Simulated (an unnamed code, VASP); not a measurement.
**BiTe: VASP beside the unnamed code**

```
CELL_PARAMETERS angstrom
0.00000 3.29208 3.29208
3.29208 0.00000 3.29208
3.29208 3.29208 0.00000
ATOMIC_POSITIONS crystal
Bi 0.00000 0.00000 0.00000
Te 0.75000 0.75000 0.75000
```

Alike in both runs: task relaxation of cell and atoms; functional r2SCAN; k mesh 4 × 4 × 4; occupations gaussian, width 0.1 eV; no spin polarisation.

|  | VASP | unnamed code |
| --- | --- | --- |
| version | VASP 6.6.1 | unnamed code |
| potentials or method | VASP PAW PBE potentials, release 64 (Bi_d, Te) | scalar-relativistic, plane waves, PAW |
| plane-wave cutoff (eV) | 600 | 500 |
| valence electrons in the cell | 21 | 31 |

|  | VASP | unnamed code | unnamed code less VASP |
| --- | --- | --- | --- |
| gap on the k mesh at the Fermi level, each at its own relaxed structure (eV) | none | none | - |
| relaxed volume (Å³/atom) | 46.78 | 46.37 | -0.413 |
| relaxed length of the cell vector where the two differ most in proportion (Å) | 5.096 | 5.081 | -0.0150 |

VASP's potentials were made for PBE, not for r2SCAN. A gap of «none» marks a metal or a gap that the smearing closes. VASP's potentials hold 21 valence electrons a cell and the unnamed code's 31, so a difference there can come from the potentials and not from the codes.

The k mesh is coarse, so the values compare programs but aren't converged. Neither program's run includes spin-orbit coupling. Noted on VASP's run: the volume moved by over 15 %.

Cost of the runs:

- unnamed code: 23 s of wall time on 1 thread of an Arm Neoverse V2, started by `dft run input.yaml --threads 1 --pin off --max-ram 3072MiB --backend cpu --events-out ev --progress --plain --runs-dir out`.

Each run was timed once on a shared host, so it is rough. The unnamed code's time covers its whole relaxation, of 5 steps. The unnamed code was a development build.
